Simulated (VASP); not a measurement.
# Sb in VASP: single point with PBE

Aim: the single point of Sb with PBE.

Program: VASP 6.6.1. These are calculated values, not measurements. Logs are shortened: lines on timing, memory, paths and dates and some standing lists are left out, and cuts for length are marked.

### 1 The cell of the first run

The cell holds a sublattice, 1 atom: a = 4.471 Å, b = 4.471 Å, c = 4.471 Å, α = 60.00°, β = 60.00°, γ = 60.00°.

### 2 Single point, PBE, collinear spin

The input, INCAR:

```
PREC = Accurate
ENCUT = 400
EDIFF = 1E-6
ISMEAR = 0
SIGMA = 0.1
LREAL = False
LASPH = True
NELM = 200
ALGO = Normal
ISIF = 2
LWAVE = False
LCHARG = True
ISPIN = 2
MAGMOM = 1
LORBIT = 11
GGA = PE
LELF = True
LVHAR = True
NBANDS = 12
GGA_COMPAT = False
```

The input, KPOINTS:

```
Automatic mesh
0
Gamma
  10 10 10
```

The input, POSCAR:

```
Sb
1.0
    0.0000000000      3.1612433100      3.1612433100
    3.1612433100      0.0000000000      3.1612433100
    3.1612433100      3.1612433100      0.0000000000
Sb
1
Direct
    0.5000000000      0.5000000000      0.5000000000
```

Potentials or basis: VASP PAW PBE potentials, release 64 (Sb).

Command:

```sh
> cat potpaw_PBE.64/Sb/POTCAR > POTCAR
> mpirun -np 1 vasp_std > vasp.out
```

OUTCAR:

```text
PREC = Accurate
   ENCUT = 400
   EDIFF = 1E-6
   ISMEAR = 0
   LREAL = False
   LASPH = True
   NELM = 200
   ISIF = 2
   ISPIN = 2
   LORBIT = 11
   GGA = PE

 ion  position               nearest neighbor table
   1  0.500  0.500  0.500-

  LATTYP: Found a face centered cubic cell.
 ALAT       =     6.3224866200

  Lattice vectors:

 A1 = (   0.0000000000,   3.1612433100,   3.1612433100)
 A2 = (   3.1612433100,   0.0000000000,   3.1612433100)
 A3 = (   3.1612433100,   3.1612433100,   0.0000000000)

Analysis of symmetry for initial positions (statically):
=====================================================================
 Subroutine PRICEL returns:
 Original cell was already a primitive cell.

 Routine SETGRP: Setting up the symmetry group for a
 face centered cubic supercell.

 Subroutine GETGRP returns: Found 48 space group operations
 (whereof 48 operations were pure point group operations)
 out of a pool of 48 trial point group operations.

The static configuration has the point symmetry O_h .

Analysis of symmetry for dynamics (positions and initial velocities):
=====================================================================
 Subroutine PRICEL returns:
 Original cell was already a primitive cell.

 Routine SETGRP: Setting up the symmetry group for a
 face centered cubic supercell.

 Subroutine GETGRP returns: Found 48 space group operations
 (whereof 48 operations were pure point group operations)
 out of a pool of 48 trial point group operations.

The dynamic configuration has the point symmetry O_h .

Analysis of structural, dynamic, and magnetic symmetry:
=====================================================================
 Subroutine PRICEL returns:
 Original cell was already a primitive cell.

 Routine SETGRP: Setting up the symmetry group for a
 face centered cubic supercell.

 Subroutine GETGRP returns: Found 48 space group operations
 (whereof 48 operations were pure point group operations)
 out of a pool of 48 trial point group operations.

The overall configuration has the point symmetry O_h .

 Subroutine INISYM returns: Found 48 space group operations
 (whereof 48 operations are pure point group operations),
 and found     1 'primitive' translations

----------------------------------------------------------------------------------------

                                     Primitive cell

  volume of cell :      63.1835

  direct lattice vectors                    reciprocal lattice vectors
     0.000000000  3.161243310  3.161243310    -0.158165617  0.158165617  0.158165617
     3.161243310  0.000000000  3.161243310     0.158165617 -0.158165617  0.158165617
     3.161243310  3.161243310  0.000000000     0.158165617  0.158165617 -0.158165617

  length of vectors
     4.470673163  4.470673163  4.470673163     0.273950885  0.273950885  0.273950885

  position of ions in fractional coordinates (direct lattice)
     0.500000000  0.500000000  0.500000000

  ion indices of the primitive-cell ions
   primitive index   ion index
                 1           1

----------------------------------------------------------------------------------------

 KPOINTS: Automatic mesh

Automatic generation of k-mesh.
 Grid dimensions read from file:
 generate k-points for:   10   10   10

 Generating k-lattice:

  Cartesian coordinates                     Fractional coordinates (reciprocal lattice)
    -0.015816562  0.015816562  0.015816562     0.100000000  0.000000000  0.000000000
     0.015816562 -0.015816562  0.015816562     0.000000000  0.100000000  0.000000000
     0.015816562  0.015816562 -0.015816562     0.000000000  0.000000000  0.100000000

  Length of vectors
     0.027395089  0.027395089  0.027395089

  Shift w.r.t. Gamma in fractional coordinates (k-lattice)
     0.000000000  0.000000000  0.000000000

 Subroutine IBZKPT returns following result:
 ===========================================

 Found     47 irreducible k-points:

 Following reciprocal coordinates:
            Coordinates               Weight
  0.000000  0.000000  0.000000      1.000000
  0.100000  0.000000  0.000000      8.000000
  0.200000  0.000000  0.000000      8.000000
  0.300000  0.000000  0.000000      8.000000
  0.400000  0.000000  0.000000      8.000000
  0.500000  0.000000  0.000000      4.000000
[... 16 lines left out ...]
  0.300000  0.300000  0.000000      6.000000
  0.400000  0.300000  0.000000     24.000000
 [... further k-points ...]
   k-points           NKPTS =     47   k-points in BZ     NKDIM =     47   number of bands    NBANDS=     12
   number of dos      NEDOS =    301   number of ions     NIONS =      1
   total plane-waves  NPLWV =  27000
   dimension x,y,z NGX =    30 NGY =   30 NGZ =   30
   dimension x,y,z NGXF=    60 NGYF=   60 NGZF=   60
   ions per type =               1
   NGX,Y,Z   is equivalent  to a cutoff of  11.16, 11.16, 11.16 a.u.
   NGXF,Y,Z  is equivalent  to a cutoff of  22.31, 22.31, 22.31 a.u.
 SYSTEM =  unknown system
   PREC   = accura    normal or accurate (medium, high low for compatibility)
   ISTART =      0    job   : 0-new  1-cont  2-samecut
   ICHARG =      2    charge: 1-file 2-atom 10-const
   ISPIN  =      2    spin polarized calculation?
   LNONCOLLINEAR =      F non collinear calculations
   LSORBIT =      F    spin-orbit coupling
   LASPH  =      T    aspherical Exc in radial PAW
   ENCUT  =  400.0 eV  29.40 Ry    5.42 a.u.   7.29  7.29  7.29*2*pi/ulx,y,z
   NELM   =    200;   NELMIN=  2; NELMDL= -5     # of ELM steps
   EDIFF  = 0.1E-05   stopping-criterion for ELM
   LREAL  =      F    real-space projection
   EDIFFG = 0.1E-04   stopping-criterion for IOM
   NSW    =      0    number of steps for IOM
   IBRION =     -1    ionic relax: 0-MD 1-quasi-New 2-CG
   NFREE  =      0    steps in history (QN), initial steepest desc. (CG)
   ISIF   =      2    stress and relaxation
   ISYM   =      2    0-nonsym 1-usesym 2-fastsym
   POTIM  = 0.5000    time-step for ionic-motion
   TEBEG  =    0.0;   TEEND  =   0.0 temperature during run
   PSTRESS=    0.0 pullay stress
   NELECT =       5.0000    total number of electrons
   NUPDOWN=      -1.0000    fix difference up-down
   EMIN   =  10.00;   EMAX   =-10.00  energy-range for DOS
   EFERMI =   0.00;   METHOD = LEGACY
   ISMEAR =     0;   SIGMA  =   0.10  broadening in eV -4-tet -1-fermi 0-gaus
   EFERMI_NEDOS =   21; number of points for ismear=-14 and -15
   IALGO  =     38    algorithm
   IMIX   =      4    mixing-type and parameters
     AMIX     =   0.40;   BMIX     =  1.00
     AMIX_MAG =   1.60;   BMIX_MAG =  1.00
  volume/ion in A,a.u.               =      63.18       426.38
  Fermi-wavevector in a.u.,A,eV,Ry     =   0.702852  1.328197  6.721281  0.494000
  Thomas-Fermi vector in A             =   1.787663
   LORBIT       =     11    0 simple, 1 ext, 2 COOP (PROOUT), +10 PAW based schemes
   GGA     = PE    functional components
   LHFCALC =     F    Hartree Fock is set to
   AEXX    =    0.0000 exact exchange contribution
   IVDW    =     0    specifies the selected vdW correction
   LEPSILON=     F    determine dielectric tensor
   LRPA    =     F    only Hartree local field effects (RPA)
 spin polarized calculation
 Gauss-broadening in eV      SIGMA  =   0.10
  energy-cutoff  :      400.00
  volume of cell :       63.18
 maximum number of plane-waves:      1167
 NGX is ok and might be reduce to    30
   NGX = 15   NGY = 15   NGZ = 15

 number of electron       4.9999999 magnetization      -0.0055217

 number of electron       4.9999999 magnetization       0.0010932

 Free energy of the ion-electron system (eV)
  ---------------------------------------------------
  ext. energy  EPLUGINS =         0.00000000
  ---------------------------------------------------
  free energy    TOTEN  =        -2.08873494 eV

  energy without entropy =       -2.07858627  energy(sigma->0) =       -2.08366060

 E-fermi :   0.8036     XC(G=0):  -6.8916

 val. band max:        0.7840538420   @ k =   0.5000   0.2000   0.0000
 cond. band min:       0.8677431126   @ k =  -0.4000   0.2000   0.1000
 fundamental gap:      0.0836892706
 Fermi energy:         0.8036045483

 spin component 1

 k-point     1 :       0.0000    0.0000    0.0000
  band No.  band energies     occupation
      1      -8.2326      1.00000
      2       2.0931      0.00000
      3       2.0931      0.00000
      4       2.0931      0.00000
      5       5.3869      0.00000
      6       8.6673      0.00000
      7       8.6673      0.00000
      8       8.6673      0.00000
      9      10.2397      0.00000
     10      11.1640      0.00000
     11      11.1640      0.00000
     12      12.7210      0.00000
[... 331 lines left out ...]
 k-point    24 :       0.4000    0.3000    0.0000
  band No.  band energies     occupation
      1      -7.5361      1.00000
      2      -0.4777      1.00000
      3       0.9380      0.02865
      4       1.1133      0.00001
      5       5.8778      0.00000
      6       6.4582      0.00000
      7      10.0025      0.00000
      8      10.8991      0.00000
      9      12.0069      0.00000
     10      12.9247      0.00000
     11      14.3598      0.00000
     12      15.2785      0.00000

 [... further k-points ...]

 spin component 2

 k-point     1 :       0.0000    0.0000    0.0000
  band No.  band energies     occupation
      1      -8.2319      1.00000
      2       2.0939      0.00000
      3       2.0939      0.00000
      4       2.0939      0.00000
      5       5.3872      0.00000
      6       8.6679      0.00000
      7       8.6679      0.00000
      8       8.6679      0.00000
      9      10.2398      0.00000
     10      11.1647      0.00000
     11      11.1647      0.00000
     12      12.7215      0.00000
[... 331 lines left out ...]
 k-point    24 :       0.4000    0.3000    0.0000
  band No.  band energies     occupation
      1      -7.5354      1.00000
      2      -0.4770      1.00000
      3       0.9387      0.02799
      4       1.1140      0.00001
      5       5.8784      0.00000
      6       6.4586      0.00000
      7      10.0029      0.00000
      8      10.8996      0.00000
      9      12.0074      0.00000
     10      12.9253      0.00000
     11      14.3604      0.00000
     12      15.2791      0.00000

 [... further k-points ...]

------------------------ aborting loop because EDIFF is reached ----------------------------------------

  FORCE on cell =-STRESS in cart. coord.  units (eV):
  Direction    XX          YY          ZZ          XY          YZ          ZX
  --------------------------------------------------------------------------------------
  -------------------------------------------------------------------------------------
  Total       -2.6583558     -2.6583558     -2.6583558      0.0000000      0.0000000      0.0000000
  in kB      -67.4093155    -67.4093155    -67.4093155      0.0000000      0.0000000      0.0000000
  external PRESSURE =     -67.4093155 kB  Pullay stress =       0.0000000 kB

 VOLUME and BASIS-vectors are now :
 -----------------------------------------------------------------------------
  energy-cutoff  :      400.00
  volume of cell :       63.18
      direct lattice vectors                 reciprocal lattice vectors
     0.000000000  3.161243310  3.161243310    -0.158165617  0.158165617  0.158165617
     3.161243310  0.000000000  3.161243310     0.158165617 -0.158165617  0.158165617
     3.161243310  3.161243310  0.000000000     0.158165617  0.158165617 -0.158165617

 POSITION                                       TOTAL-FORCE (eV/Angst)
 -----------------------------------------------------------------------------------
      3.16124      3.16124      3.16124         0.000000      0.000000     -0.000000
 -----------------------------------------------------------------------------------
    total drift:                               -0.000000     -0.000000      0.000000

  FREE ENERGIE OF THE ION-ELECTRON SYSTEM (eV)
  ---------------------------------------------------
  free  energy   TOTEN  =        -2.0887349385 eV

  energy  without entropy=       -2.0785862655  energy(sigma->0) =       -2.08366060

 total charge

# of ion       s       p       d       tot
------------------------------------------
    1        1.264   0.936   0.003   2.202

 magnetization (x)

# of ion       s       p       d       tot
------------------------------------------
    1        0.000   0.000   0.000   0.000
```

It took 49 s on 1 thread of Intel Xeon Platinum 8259CL at 2.50GHz (Skylake/Cascade Lake), shared host; peak memory 0.2 GiB.

Results:

```
Free energy                                           : -2.0887 eV
Pressure                                              : -6.7 GPa
Net moment                                            : 0.00 μB per cell
Valence electrons inside the program's atomic spheres : Sb 2.20
```

Levels at points of the mesh, in eV from the Fermi level:
Spin up:
| k point | band 1 | band 2 | band 3 | band 4 | band 5 | band 6 |
| --- | --- | --- | --- | --- | --- | --- |
| (0.00, 0.00, 0.00) | -9.04 | 1.29 | 1.29 | 1.29 | 4.58 | 7.86 |
| (0.50, 0.00, 0.00) | -8.36 | -2.01 | 0.88 | 0.88 | 5.15 | 7.48 |
| (0.50, 0.50, 0.00) | -8.13 | -1.72 | 0.07 | 0.07 | 4.31 | 5.06 |
Spin down:
```csv
k point,band 1,band 2,band 3,band 4,band 5,band 6
"(0.00, 0.00, 0.00)",-9.04,1.29,1.29,1.29,4.58,7.86
"(0.50, 0.00, 0.00)",-8.36,-2.01,0.88,0.88,5.15,7.48
"(0.50, 0.50, 0.00)",-8.13,-1.72,0.07,0.07,4.31,5.06
```

Caveat: spin-orbit coupling is left out, which moves the levels of the heavy elements.
